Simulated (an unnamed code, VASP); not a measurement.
Cd4Se in VASP and in the unnamed code

```
CELL_PARAMETERS angstrom
4.19405 0.00000 0.00000
-2.09702 3.63215 0.00000
0.00000 0.00000 8.47908
ATOMIC_POSITIONS crystal
Cd 0.33333 0.66667 0.18775
Cd 0.66667 0.33333 0.81225
Cd 0.66667 0.33333 0.39825
Cd 0.33333 0.66667 0.60175
Se 0.00000 0.00000 0.00000
```

Alike in both runs: functional PBE; k mesh 12 × 12 × 4; occupations gaussian, width 0.1 eV; no spin polarisation.

The unnamed code relaxed the structure, and its values are those at the end. VASP's run is a single point on that final structure, the one shown.

|  | VASP | unnamed code |
| --- | --- | --- |
| version | VASP 6.6.1 | unnamed code |
| potentials or method | VASP PAW PBE potentials, release 64 (Cd, Se) | scalar-relativistic, plane waves, PAW |
| plane-wave cutoff (eV) | 520 | 420 |
| valence electrons in the cell | 54 | 96 |

```csv
,VASP,unnamed code,unnamed code less VASP
gap on the k mesh at the Fermi level (eV),none,none,-
pressure (GPa),0.2,0.0,-0.23
```

A gap of «none» marks a metal or a gap that the smearing closes. VASP's potentials hold 54 valence electrons a cell and the unnamed code's 96, so a difference there can come from the potentials and not from the codes.

Cost of the runs:

- unnamed code: 5.8 min of wall time on 1 thread of an AMD EPYC (Zen 3), started by `dft run input.yaml --threads 1 --pin off --max-ram 2560MiB --backend cpu --events-out ev --progress --plain --runs-dir out`.

Each run was timed once on a shared host, so it is rough. The unnamed code's time covers its whole relaxation, of 9 steps. The unnamed code was a development build. These times show the scale of the cost.
